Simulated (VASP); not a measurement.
# TaS2 (r.ap) in VASP: single point with PBEsol

Aim: the single point of TaS2 (r.ap) with PBEsol.

Everything below comes from runs of VASP 6.6.1. Logs are shortened: lines on timing, memory, paths and dates and some standing lists are left out, and cuts for length are marked.

## 1. The cell of the first run

The cell holds a slab with vacuum, 3 atoms: a = 3.236 Å, b = 3.236 Å, c = 24.520 Å, α = 90.00°, β = 90.00°, γ = 120.00°.

## 2. Single point, PBEsol

Contents of INCAR:

```
SYSTEM = TaS2
PREC     = Accurate       ! precision mode
ENCUT    = 400            ! plane-wave cutoff, eV
EDIFF    = 1E-6           ! SCF threshold, eV
ISMEAR   = 0              ! smearing method
SIGMA    = 0.04           ! smearing width, eV
LREAL    = .False.        ! projectors in reciprocal space
LASPH    = .True.         ! aspherical terms in the spheres
NELM     = 120            ! most SCF steps
ALGO     = Normal         ! electronic algorithm
ISIF     = 2              ! what is computed and relaxed
LWAVE    = .False.        ! write WAVECAR
LCHARG   = .False.        ! write CHGCAR
LDIPOL   = .True.       
IDIPOL   = 3            
DIPOL    = 0.5 0.5 0.376
GGA      = PS             ! functional
NBANDS   = 18             ! bands
GGA_COMPAT= .False.      
NELMDL   = -8
```

Contents of KPOINTS:

```
Automatic mesh
0
Gamma
  12 12 1
  0 0 0
```

Contents of POSCAR:

```
TaS2
1.0
    3.2356025453      0.0000000000      0.0000000000
   -1.6178012726      2.8021140008      0.0000000000
    0.0000000000      0.0000000000     24.5200000000
S Ta
2 1
Direct
    0.6666666667      0.3333333333      0.3120796020
    0.6666666667      0.3333333333      0.4406759338
    0.3333333333      0.6666666667      0.3765068420
```

Potentials or basis: VASP PAW PBE potentials, release 64 (S, Ta_pv).

Run with:

```console
$ cat potpaw_PBE.64/S/POTCAR potpaw_PBE.64/Ta_pv/POTCAR > POTCAR
$ mpirun -np 1 vasp_std > vasp.out
```

OUTCAR:

```text
SYSTEM = TaS2
   PREC = Accurate
   ENCUT = 400
   EDIFF = 1E-6
   ISMEAR = 0
   LREAL = .False.
   LASPH = .True.
   NELM = 120
   ISIF = 2
   GGA = PS
   NELMDL = -8

 ion  position               nearest neighbor table
   1  0.667  0.333  0.312-   3 2.45   3 2.45   3 2.45
   2  0.667  0.333  0.441-   3 2.44   3 2.44   3 2.44
   3  0.333  0.667  0.377-   2 2.44   2 2.44   2 2.44   1 2.45   1 2.45   1 2.45

  LATTYP: Found a hexagonal cell.
 ALAT       =     3.2356025453
 C/A-ratio  =     7.5781866458

  Lattice vectors:

 A1 = (   3.2356025453,   0.0000000000,   0.0000000000)
 A2 = (  -1.6178012726,   2.8021140008,   0.0000000000)
 A3 = (   0.0000000000,   0.0000000000,  24.5200000000)

Analysis of symmetry for initial positions (statically):
=====================================================================
 Subroutine PRICEL returns:
 Original cell was already a primitive cell.

 Routine SETGRP: Setting up the symmetry group for a
 hexagonal supercell.

 Subroutine GETGRP returns: Found  6 space group operations
 (whereof  6 operations were pure point group operations)
 out of a pool of 24 trial point group operations.

The static configuration has the point symmetry C_3v.

Analysis of symmetry for dynamics (positions and initial velocities):
=====================================================================
 Subroutine PRICEL returns:
 Original cell was already a primitive cell.

 Routine SETGRP: Setting up the symmetry group for a
 hexagonal supercell.

 Subroutine GETGRP returns: Found  6 space group operations
 (whereof  6 operations were pure point group operations)
 out of a pool of 24 trial point group operations.

The dynamic configuration has the point symmetry C_3v.

 Subroutine INISYM returns: Found  6 space group operations
 (whereof  6 operations are pure point group operations),
 and found     1 'primitive' translations

----------------------------------------------------------------------------------------

                                     Primitive cell

  volume of cell :     222.3112

  direct lattice vectors                    reciprocal lattice vectors
     3.235602545  0.000000000  0.000000000     0.309061446  0.178436709  0.000000000
    -1.617801273  2.802114001  0.000000000     0.000000000  0.356873418  0.000000000
     0.000000000  0.000000000 24.520000000     0.000000000  0.000000000  0.040783034

  length of vectors
     3.235602545  3.235602545 24.520000000     0.356873418  0.356873418  0.040783034

  position of ions in fractional coordinates (direct lattice)
     0.666666667  0.333333333  0.312079602
     0.666666667  0.333333333  0.440675934
     0.333333333  0.666666667  0.376506842

  ion indices of the primitive-cell ions
   primitive index   ion index
                 1           1
                 2           2
                 3           3

----------------------------------------------------------------------------------------

 KPOINTS: Automatic mesh

Automatic generation of k-mesh.
 Grid dimensions read from file:
 generate k-points for:   12   12    1

 Generating k-lattice:

  Cartesian coordinates                     Fractional coordinates (reciprocal lattice)
     0.025755120  0.014869726  0.000000000     0.083333333  0.000000000  0.000000000
     0.000000000  0.029739451  0.000000000     0.000000000  0.083333333  0.000000000
     0.000000000  0.000000000  0.040783034     0.000000000  0.000000000  1.000000000

  Length of vectors
     0.029739451  0.029739451  0.040783034

  Shift w.r.t. Gamma in fractional coordinates (k-lattice)
     0.000000000  0.000000000  0.000000000

 Subroutine IBZKPT returns following result:
 ===========================================

 Found     19 irreducible k-points:

 Following reciprocal coordinates:
            Coordinates               Weight
  0.000000  0.000000  0.000000      1.000000
  0.083333 -0.000000  0.000000      6.000000
  0.166667 -0.000000  0.000000      6.000000
  0.250000 -0.000000  0.000000      6.000000
  0.333333 -0.000000  0.000000      6.000000
  0.416667  0.000000  0.000000      6.000000
[... 11 lines left out ...]
  0.333333  0.250000  0.000000     12.000000
  0.333333  0.333333  0.000000      2.000000
   k-points           NKPTS =     19   k-points in BZ     NKDIM =     19   number of bands    NBANDS=     18
   number of dos      NEDOS =    301   number of ions     NIONS =      3
   total plane-waves  NPLWV =  92160
   dimension x,y,z NGX =    24 NGY =   24 NGZ =  160
   dimension x,y,z NGXF=    48 NGYF=   48 NGZF=  320
   ions per type =               2   1
   NGX,Y,Z   is equivalent  to a cutoff of  12.33, 12.33, 10.85 a.u.
   NGXF,Y,Z  is equivalent  to a cutoff of  24.66, 24.66, 21.70 a.u.
 SYSTEM =  TaS2
   PREC   = accura    normal or accurate (medium, high low for compatibility)
   ISTART =      0    job   : 0-new  1-cont  2-samecut
   ICHARG =      2    charge: 1-file 2-atom 10-const
   ISPIN  =      1    spin polarized calculation?
   LNONCOLLINEAR =      F non collinear calculations
   LSORBIT =      F    spin-orbit coupling
   LASPH  =      T    aspherical Exc in radial PAW
   ENCUT  =  400.0 eV  29.40 Ry    5.42 a.u.   5.28  5.28 39.99*2*pi/ulx,y,z
   NELM   =    120;   NELMIN=  2; NELMDL= -8     # of ELM steps
   EDIFF  = 0.1E-05   stopping-criterion for ELM
   LREAL  =      F    real-space projection
   EDIFFG = 0.1E-04   stopping-criterion for IOM
   NSW    =      0    number of steps for IOM
   IBRION =     -1    ionic relax: 0-MD 1-quasi-New 2-CG
   NFREE  =      0    steps in history (QN), initial steepest desc. (CG)
   ISIF   =      2    stress and relaxation
   ISYM   =      2    0-nonsym 1-usesym 2-fastsym
   POTIM  = 0.5000    time-step for ionic-motion
   TEBEG  =    0.0;   TEEND  =   0.0 temperature during run
   PSTRESS=    0.0 pullay stress
   NELECT =      23.0000    total number of electrons
   NUPDOWN=      -1.0000    fix difference up-down
   EMIN   =  10.00;   EMAX   =-10.00  energy-range for DOS
   EFERMI =   0.00;   METHOD = LEGACY
   ISMEAR =     0;   SIGMA  =   0.04  broadening in eV -4-tet -1-fermi 0-gaus
   EFERMI_NEDOS =   21; number of points for ismear=-14 and -15
   IALGO  =     38    algorithm
   IMIX   =      4    mixing-type and parameters
     AMIX     =   0.40;   BMIX     =  1.00
     AMIX_MAG =   1.60;   BMIX_MAG =  1.00
  volume/ion in A,a.u.               =      74.10       500.08
  Fermi-wavevector in a.u.,A,eV,Ry     =   0.768535  1.452320  8.036227  0.590646
  Thomas-Fermi vector in A             =   1.869329
   LORBIT       =      0    0 simple, 1 ext, 2 COOP (PROOUT), +10 PAW based schemes
   GGA     = PS    functional components
   LHFCALC =     F    Hartree Fock is set to
   AEXX    =    0.0000 exact exchange contribution
   IVDW    =     0    specifies the selected vdW correction
   LEPSILON=     F    determine dielectric tensor
   LRPA    =     F    only Hartree local field effects (RPA)
 non-spin polarized calculation
 Gauss-broadening in eV      SIGMA  =   0.04
  energy-cutoff  :      400.00
  volume of cell :      222.31
 maximum number of plane-waves:      4065
 NGX is ok and might be reduce to    24
   NGX = 11   NGY = 11   NGZ = 79

 dipolmoment           0.000000      0.000000      0.000157 electrons x Angstroem

 number of electron      23.0000004 magnetization

 dipolmoment           0.000000      0.000000     -0.000762 electrons x Angstroem

 Free energy of the ion-electron system (eV)
  ---------------------------------------------------
  ext. energy  EPLUGINS =         0.00000000
  ---------------------------------------------------
  free energy    TOTEN  =       -24.55950568 eV

  energy without entropy =      -24.55752505  energy(sigma->0) =      -24.55851536

 E-fermi :  -3.2219     XC(G=0):  -3.0920

 val. band max:       -3.2467587125   @ k =   0.2500  -0.0000   0.0000
 cond. band min:      -3.0868818990   @ k =   0.3333   0.1667   0.0000
 fundamental gap:      0.1598768136
 Fermi energy:        -3.2219252786

 k-point     1 :       0.0000    0.0000    0.0000
  band No.  band energies     occupation
      1     -37.4545      2.00000
      2     -37.2661      2.00000
      3     -37.2661      2.00000
      4     -17.4022      2.00000
      5     -15.7774      2.00000
      6      -9.0260      2.00000
[... 10 lines left out ...]
     17       1.9067      0.00000
     18       2.4802      0.00000

 k-point     2 :       0.0833   -0.0000    0.0000
  band No.  band energies     occupation
      1     -37.4491      2.00000
      2     -37.2947      2.00000
      3     -37.2726      2.00000
      4     -17.2902      2.00000
      5     -15.7420      2.00000
      6      -8.8910      2.00000
[... 10 lines left out ...]
     17       2.3213      0.00000
     18       2.6168      0.00000

 k-point     3 :       0.1667   -0.0000    0.0000
  band No.  band energies     occupation
      1     -37.4342      2.00000
      2     -37.3721      2.00000
      3     -37.2902      2.00000
      4     -16.9727      2.00000
      5     -15.6416      2.00000
      6      -8.5253      2.00000
[... 10 lines left out ...]
     17       2.8963      0.00000
     18       3.0074      0.00000

 k-point     4 :       0.2500   -0.0000    0.0000
  band No.  band energies     occupation
      1     -37.4759      2.00000
      2     -37.4137      2.00000
      3     -37.3141      2.00000
      4     -16.5056      2.00000
      5     -15.4949      2.00000
      6      -8.1428      2.00000
[... 270 lines left out ...]
      4     -15.4017      2.00000
      5     -15.1327      2.00000
      6      -8.3495      2.00000
[... 10 lines left out ...]
     17       4.1605      0.00000
     18       5.1276      0.00000

 k-point    18 :       0.3333    0.2500    0.0000
  band No.  band energies     occupation
      1     -37.6071      2.00000
      2     -37.4815      2.00000
      3     -37.3651      2.00000
      4     -15.1659      2.00000
      5     -15.0497      2.00000
      6      -8.3166      2.00000
[... 10 lines left out ...]
     17       3.6959      0.00000
     18       4.9929      0.00000

 k-point    19 :       0.3333    0.3333    0.0000
  band No.  band energies     occupation
      1     -37.5758      2.00000
      2     -37.5300      2.00000
      3     -37.3623      2.00000
      4     -15.0806      2.00000
      5     -15.0135      2.00000
      6      -8.3711      2.00000
[... 10 lines left out ...]
     17       3.9644      0.00000
     18       4.4130      0.00000

------------------------ aborting loop because EDIFF is reached ----------------------------------------

 vacuum level on the upper side and lower side of the slab       (xc-potential included)        -0.015        -0.001

  FORCE on cell =-STRESS in cart. coord.  units (eV):
  Direction    XX          YY          ZZ          XY          YZ          ZX
  --------------------------------------------------------------------------------------
  -------------------------------------------------------------------------------------
  Total        1.9346257      1.9346257      0.1003855      0.0000000      0.0000000     -0.0000000
  in kB       13.9426747     13.9426747      0.7234697      0.0000000      0.0000000     -0.0000000
  external PRESSURE =       9.5362730 kB  Pullay stress =       0.0000000 kB

 VOLUME and BASIS-vectors are now :
 -----------------------------------------------------------------------------
  energy-cutoff  :      400.00
  volume of cell :      222.31
      direct lattice vectors                 reciprocal lattice vectors
     3.235602545  0.000000000  0.000000000     0.309061446  0.178436709  0.000000000
    -1.617801273  2.802114001  0.000000000     0.000000000  0.356873418  0.000000000
     0.000000000  0.000000000 24.520000000     0.000000000  0.000000000  0.040783034

 POSITION                                       TOTAL-FORCE (eV/Angst)
 -----------------------------------------------------------------------------------
      1.61780      0.93404      7.65219         0.000000      0.000000      0.000911
      1.61780      0.93404     10.80537         0.000000      0.000000      0.080112
     -0.00000      1.86808      9.23195        -0.000000      0.000000     -0.081023
 -----------------------------------------------------------------------------------
    total drift:                               -0.000000      0.000000      0.000120

  FREE ENERGIE OF THE ION-ELECTRON SYSTEM (eV)
  ---------------------------------------------------
  free  energy   TOTEN  =       -24.5595056787 eV

  energy  without entropy=      -24.5575250456  energy(sigma->0) =      -24.55851536

 vacuum level on the upper side and lower side of the slab         2.696         2.711
```

Wall time 69 s (1 thread of Intel Xeon Platinum 8488C (Sapphire Rapids), shared host); peak memory 0.28 GiB.

Results:

```yaml
Free_energy: -24.5595 eV
Largest_force: 0.081 eV/Å
```

Forces on the atoms (eV/Å):
```
S    0.000  0.000  0.001
S    0.000  0.000  0.080
Ta   0.000  0.000 -0.081
```

Caveat: the PAW data sets were made with another functional, which shifts forces and pressure a little; spin-orbit coupling is left out, which moves the levels of the heavy elements.
